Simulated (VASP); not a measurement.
# Zr2Si4GePd (P4/mmm) in VASP: further runs

Runs on Zr2Si4GePd. Level: PBE. Tasks: single point, relaxation of cell and atoms.

Everything below comes from runs of VASP 6.6.1. Logs are shortened: lines on timing, memory, paths and dates and some standing lists are left out, and cuts for length are marked.

**1. The cell of the first run**

Symmetry: P4/mmm, No. 123, tetragonal system. The conventional cell has a = 3.531 Å, b = 3.531 Å, c = 11.659 Å, α = 90.00°, β = 90.00°, γ = 90.00°. Zr (site symmetry 4mm) has 4 Si at 2.75 Å and 4 Pd at 2.99 Å and 5 Zr at 3.31 to 3.53 Å within 3.6 Å. Within 3.3 Å of Si (site symmetry 2mm) lie 4 Si at 2.50 Å and 2 Ge at 2.72 Å and 2 Zr at 2.75 Å. Within 3.6 Å of Ge (site symmetry 4/mmm) lie 8 Si at 2.72 Å and 4 Ge at 3.53 Å. Within 3.9 Å of Pd (site symmetry 4/mmm) lie 8 Zr at 2.99 Å and 4 Pd at 3.53 Å.

The cell was generated, and may not be a known phase.

**2. Single point, PBE**

Input file INCAR:

```
SYSTEM = Zr2Si4GePd
  ALGO = Normal
  EDIFF = 1E-6
  ENCUT = 500
  GGA = PE
  GGA_COMPAT = .FALSE.
  ISIF = 2
  ISMEAR = 0
  LASPH = .TRUE.
  LCHARG = .TRUE.
  LELF = .TRUE.
  LREAL = .FALSE.
  LVHAR = .TRUE.
  LWAVE = .FALSE.
  NBANDS = 42
  NELM = 120
  PREC = Accurate
  SIGMA = 0.2
```

Input file KPOINTS:

```
k-points
0
G
  5 5 2
  0 0 0
```

Input file POSCAR:

```
Zr2Si4GePd
1.0
    3.5312663047      0.0000000000      0.0000000000
    0.0000000000      3.5312663047      0.0000000000
    0.0000000000      0.0000000000     11.6593700285
Zr Si Ge Pd
2 4 1 1
Direct
    0.5000000000      0.5000000000      0.6418264583
    0.5000000000      0.5000000000      0.3581735417
    0.5000000000      0.0000000000      0.8225067251
    0.0000000000      0.5000000000      0.8225067251
    0.5000000000      0.0000000000      0.1774932749
    0.0000000000      0.5000000000      0.1774932749
    0.0000000000      0.0000000000      0.0000000000
    0.0000000000      0.0000000000      0.5000000000
```

Potentials or basis: VASP PAW PBE potentials, release 64 (Zr_sv, Si, Ge_d, Pd).

The run is started by

```
> cat potpaw_PBE.64/Zr_sv/POTCAR potpaw_PBE.64/Si/POTCAR potpaw_PBE.64/Ge_d/POTCAR potpaw_PBE.64/Pd/POTCAR > POTCAR
> mpirun -np 1 vasp_std > vasp.out
```

OUTCAR:

```text
SYSTEM = Zr2Si4GePd
   EDIFF = 1E-6
   ENCUT = 500
   GGA = PE
   ISIF = 2
   ISMEAR = 0
   LASPH = .TRUE.
   LREAL = .FALSE.
   NELM = 120
   PREC = Accurate

 ion  position               nearest neighbor table
   1  0.500  0.500  0.642-   3 2.75   4 2.75   3 2.75   4 2.75   8 2.99   8 2.99   8 2.99   8 2.99
                             2 3.31
   2  0.500  0.500  0.358-   5 2.75   6 2.75   5 2.75   6 2.75   8 2.99   8 2.99   8 2.99   8 2.99
                             1 3.31
   3  0.500  0.000  0.823-   4 2.50   4 2.50   4 2.50   4 2.50   7 2.72   7 2.72   1 2.75   1 2.75

   4  0.000  0.500  0.823-   3 2.50   3 2.50   3 2.50   3 2.50   7 2.72   7 2.72   1 2.75   1 2.75

   5  0.500  0.000  0.177-   6 2.50   6 2.50   6 2.50   6 2.50   7 2.72   7 2.72   2 2.75   2 2.75

   6  0.000  0.500  0.177-   5 2.50   5 2.50   5 2.50   5 2.50   7 2.72   7 2.72   2 2.75   2 2.75

   7  0.000  0.000  0.000-   3 2.72   4 2.72   5 2.72   6 2.72   4 2.72   6 2.72   3 2.72   5 2.72

   8  0.000  0.000  0.500-   1 2.99   2 2.99   1 2.99   2 2.99   1 2.99   2 2.99   1 2.99   2 2.99

  LATTYP: Found a simple tetragonal cell.
 ALAT       =     3.5312663047
 C/A-ratio  =     3.3017532586

  Lattice vectors:

 A1 = (   3.5312663047,   0.0000000000,   0.0000000000)
 A2 = (   0.0000000000,   3.5312663047,   0.0000000000)
 A3 = (   0.0000000000,   0.0000000000,  11.6593700285)

Analysis of symmetry for initial positions (statically):
=====================================================================
 Subroutine PRICEL returns:
 Original cell was already a primitive cell.

 Routine SETGRP: Setting up the symmetry group for a
 simple tetragonal supercell.

 Subroutine GETGRP returns: Found 16 space group operations
 (whereof 16 operations were pure point group operations)
 out of a pool of 16 trial point group operations.

The static configuration has the point symmetry D_4h.

Analysis of symmetry for dynamics (positions and initial velocities):
=====================================================================
 Subroutine PRICEL returns:
 Original cell was already a primitive cell.

 Routine SETGRP: Setting up the symmetry group for a
 simple tetragonal supercell.

 Subroutine GETGRP returns: Found 16 space group operations
 (whereof 16 operations were pure point group operations)
 out of a pool of 16 trial point group operations.

The dynamic configuration has the point symmetry D_4h.

 Subroutine INISYM returns: Found 16 space group operations
 (whereof 16 operations are pure point group operations),
 and found     1 'primitive' translations

----------------------------------------------------------------------------------------

                                     Primitive cell

  volume of cell :     145.3905

  direct lattice vectors                    reciprocal lattice vectors
     3.531266305  0.000000000  0.000000000     0.283184533  0.000000000  0.000000000
     0.000000000  3.531266305  0.000000000     0.000000000  0.283184533  0.000000000
     0.000000000  0.000000000 11.659370028     0.000000000  0.000000000  0.085767927

  length of vectors
     3.531266305  3.531266305 11.659370028     0.283184533  0.283184533  0.085767927

  position of ions in fractional coordinates (direct lattice)
     0.500000000  0.500000000  0.641826458
     0.500000000  0.500000000  0.358173542
     0.500000000  0.000000000  0.822506725
     0.000000000  0.500000000  0.822506725
     0.500000000  0.000000000  0.177493275
     0.000000000  0.500000000  0.177493275
     0.000000000  0.000000000  0.000000000
     0.000000000  0.000000000  0.500000000

  ion indices of the primitive-cell ions
   primitive index   ion index
                 1           1
                 2           2
                 3           3
                 4           4
                 5           5
                 6           6
                 7           7
                 8           8

----------------------------------------------------------------------------------------

 KPOINTS: k-points

Automatic generation of k-mesh.
 Grid dimensions read from file:
 generate k-points for:    5    5    2

 Generating k-lattice:

  Cartesian coordinates                     Fractional coordinates (reciprocal lattice)
     0.056636907  0.000000000  0.000000000     0.200000000  0.000000000  0.000000000
     0.000000000  0.056636907  0.000000000     0.000000000  0.200000000  0.000000000
     0.000000000  0.000000000  0.042883964     0.000000000  0.000000000  0.500000000

  Length of vectors
     0.056636907  0.056636907  0.042883964

  Shift w.r.t. Gamma in fractional coordinates (k-lattice)
     0.000000000  0.000000000  0.000000000

 Subroutine IBZKPT returns following result:
 ===========================================

 Found     12 irreducible k-points:

 Following reciprocal coordinates:
            Coordinates               Weight
  0.000000  0.000000  0.000000      1.000000
  0.200000  0.000000  0.000000      4.000000
  0.400000  0.000000  0.000000      4.000000
  0.200000  0.200000  0.000000      4.000000
  0.400000  0.200000  0.000000      8.000000
  0.400000  0.400000  0.000000      4.000000
  0.000000  0.000000  0.500000      1.000000
  0.200000  0.000000  0.500000      4.000000
  0.400000  0.000000  0.500000      4.000000
  0.200000  0.200000  0.500000      4.000000
  0.400000  0.200000  0.500000      8.000000
  0.400000  0.400000  0.500000      4.000000
   k-points           NKPTS =     12   k-points in BZ     NKDIM =     12   number of bands    NBANDS=     42
   number of dos      NEDOS =    301   number of ions     NIONS =      8
   total plane-waves  NPLWV =  70560
   dimension x,y,z NGX =    28 NGY =   28 NGZ =   90
   dimension x,y,z NGXF=    56 NGYF=   56 NGZF=  180
   ions per type =               2   4   1   1
   NGX,Y,Z   is equivalent  to a cutoff of  13.18, 13.18, 12.83 a.u.
   NGXF,Y,Z  is equivalent  to a cutoff of  26.36, 26.36, 25.67 a.u.
 SYSTEM =  Zr2Si4GePd
   PREC   = accura    normal or accurate (medium, high low for compatibility)
   ISTART =      0    job   : 0-new  1-cont  2-samecut
   ICHARG =      2    charge: 1-file 2-atom 10-const
   ISPIN  =      1    spin polarized calculation?
   LNONCOLLINEAR =      F non collinear calculations
   LSORBIT =      F    spin-orbit coupling
   LASPH  =      T    aspherical Exc in radial PAW
   ENCUT  =  500.0 eV  36.75 Ry    6.06 a.u.   6.44  6.44 21.26*2*pi/ulx,y,z
   NELM   =    120;   NELMIN=  2; NELMDL= -5     # of ELM steps
   EDIFF  = 0.1E-05   stopping-criterion for ELM
   LREAL  =      F    real-space projection
   EDIFFG = 0.1E-04   stopping-criterion for IOM
   NSW    =      0    number of steps for IOM
   IBRION =     -1    ionic relax: 0-MD 1-quasi-New 2-CG
   NFREE  =      0    steps in history (QN), initial steepest desc. (CG)
   ISIF   =      2    stress and relaxation
   ISYM   =      2    0-nonsym 1-usesym 2-fastsym
   POTIM  = 0.5000    time-step for ionic-motion
   TEBEG  =    0.0;   TEEND  =   0.0 temperature during run
   PSTRESS=    0.0 pullay stress
   NELECT =      64.0000    total number of electrons
   NUPDOWN=      -1.0000    fix difference up-down
   EMIN   =  10.00;   EMAX   =-10.00  energy-range for DOS
   EFERMI =   0.00;   METHOD = LEGACY
   ISMEAR =     0;   SIGMA  =   0.20  broadening in eV -4-tet -1-fermi 0-gaus
   EFERMI_NEDOS =   21; number of points for ismear=-14 and -15
   IALGO  =     38    algorithm
   IMIX   =      4    mixing-type and parameters
     AMIX     =   0.40;   BMIX     =  1.00
     AMIX_MAG =   1.60;   BMIX_MAG =  1.00
  volume/ion in A,a.u.               =      18.17       122.64
  Fermi-wavevector in a.u.,A,eV,Ry     =   1.245344  2.353360 21.101041  1.550883
  Thomas-Fermi vector in A             =   2.379571
   LORBIT       =      0    0 simple, 1 ext, 2 COOP (PROOUT), +10 PAW based schemes
   GGA     = PE    functional components
   LHFCALC =     F    Hartree Fock is set to
   AEXX    =    0.0000 exact exchange contribution
   IVDW    =     0    specifies the selected vdW correction
   LEPSILON=     F    determine dielectric tensor
   LRPA    =     F    only Hartree local field effects (RPA)
 non-spin polarized calculation
 Gauss-broadening in eV      SIGMA  =   0.20
  energy-cutoff  :      500.00
  volume of cell :      145.39
 maximum number of plane-waves:      3722
 NGX is ok and might be reduce to    28

 number of electron      63.9999992 magnetization

 Free energy of the ion-electron system (eV)
  ---------------------------------------------------
  ext. energy  EPLUGINS =         0.00000000
  ---------------------------------------------------
  free energy    TOTEN  =       -49.06404189 eV

  energy without entropy =      -48.98245164  energy(sigma->0) =      -49.02324676

 E-fermi :   8.4888     XC(G=0): -11.0205

 val. band max:        8.4775277341   @ k =   0.4000   0.4000   0.5000
 cond. band min:       8.6112106668   @ k =   0.4000   0.2000   0.5000
 fundamental gap:      0.1336829327
 Fermi energy:         8.4888463250

 k-point     1 :       0.0000    0.0000    0.0000
  band No.  band energies     occupation
      1     -40.5739      2.00000
      2     -40.5578      2.00000
      3     -18.7843      2.00000
      4     -18.5917      2.00000
      5     -18.4866      2.00000
      6     -18.4866      2.00000
[... 34 lines left out ...]
     41      11.3379      0.00000
     42      11.6801      0.00000

 k-point     2 :       0.2000    0.0000    0.0000
  band No.  band energies     occupation
      1     -40.5689      2.00000
      2     -40.5531      2.00000
      3     -18.7723      2.00000
      4     -18.5843      2.00000
      5     -18.5630      2.00000
      6     -18.5417      2.00000
[... 439 lines left out ...]
     41      11.9440      0.00000
     42      12.1838      0.00000

 k-point    12 :       0.4000    0.4000    0.5000
  band No.  band energies     occupation
      1     -40.5485      2.00000
      2     -40.5330      2.00000
      3     -18.7304      2.00000
      4     -18.6600      2.00000
      5     -18.6576      2.00000
      6     -18.6402      2.00000
[... 34 lines left out ...]
     41      11.6951      0.00000
     42      12.3602      0.00000

------------------------ aborting loop because EDIFF is reached ----------------------------------------

  FORCE on cell =-STRESS in cart. coord.  units (eV):
  Direction    XX          YY          ZZ          XY          YZ          ZX
  --------------------------------------------------------------------------------------
  -------------------------------------------------------------------------------------
  Total       -0.1502110     -0.1502110      0.1151656      0.0000000      0.0000000     -0.0000000
  in kB       -1.6552987     -1.6552987      1.2691041      0.0000000      0.0000000     -0.0000000
  external PRESSURE =      -0.6804978 kB  Pullay stress =       0.0000000 kB

 VOLUME and BASIS-vectors are now :
 -----------------------------------------------------------------------------
  energy-cutoff  :      500.00
  volume of cell :      145.39
      direct lattice vectors                 reciprocal lattice vectors
     3.531266305  0.000000000  0.000000000     0.283184533  0.000000000  0.000000000
     0.000000000  3.531266305  0.000000000     0.000000000  0.283184533  0.000000000
     0.000000000  0.000000000 11.659370028     0.000000000  0.000000000  0.085767927

 POSITION                                       TOTAL-FORCE (eV/Angst)
 -----------------------------------------------------------------------------------
      1.76563      1.76563      7.48329         0.000000     -0.000000      0.003361
      1.76563      1.76563      4.17608         0.000000      0.000000     -0.003361
      1.76563      0.00000      9.58991        -0.000000      0.000000      0.008225
      0.00000      1.76563      9.58991         0.000000     -0.000000      0.008225
      1.76563      0.00000      2.06946        -0.000000      0.000000     -0.008225
      0.00000      1.76563      2.06946         0.000000     -0.000000     -0.008225
      0.00000      0.00000      0.00000         0.000000      0.000000      0.000000
      0.00000      0.00000      5.82969         0.000000      0.000000      0.000000
 -----------------------------------------------------------------------------------
    total drift:                               -0.000000      0.000000      0.000000

  FREE ENERGIE OF THE ION-ELECTRON SYSTEM (eV)
  ---------------------------------------------------
  free  energy   TOTEN  =       -49.0640418890 eV

  energy  without entropy=      -48.9824516366  energy(sigma->0) =      -49.02324676
```

It took 2 min on 1 thread of Intel Xeon (Emerald Rapids), shared host; peak memory 0.29 GiB.

What came out:

```yaml
Free_energy: -49.0640 eV
Pressure: -0.1 GPa
Largest_force: 0.008 eV/Å
Band_gap_on_the_k_mesh: zero (bands 32 and 33 overlap by 0.95 eV)
```

Forces on the atoms (eV/Å):
```
Zr   0.000  0.000  0.003
Zr   0.000  0.000 -0.003
Si   0.000  0.000  0.008
Si   0.000  0.000  0.008
Si   0.000  0.000 -0.008
Si   0.000  0.000 -0.008
Ge   0.000  0.000  0.000
Pd   0.000  0.000  0.000
```

Stress tensor (GPa, compression positive):
```
-0.17  0.00  0.00
 0.00 -0.17  0.00
 0.00  0.00  0.13
```

[end of part 1 of 2]

The gap in the log of VASP goes by the Fermi energy; the results here count the filled bands.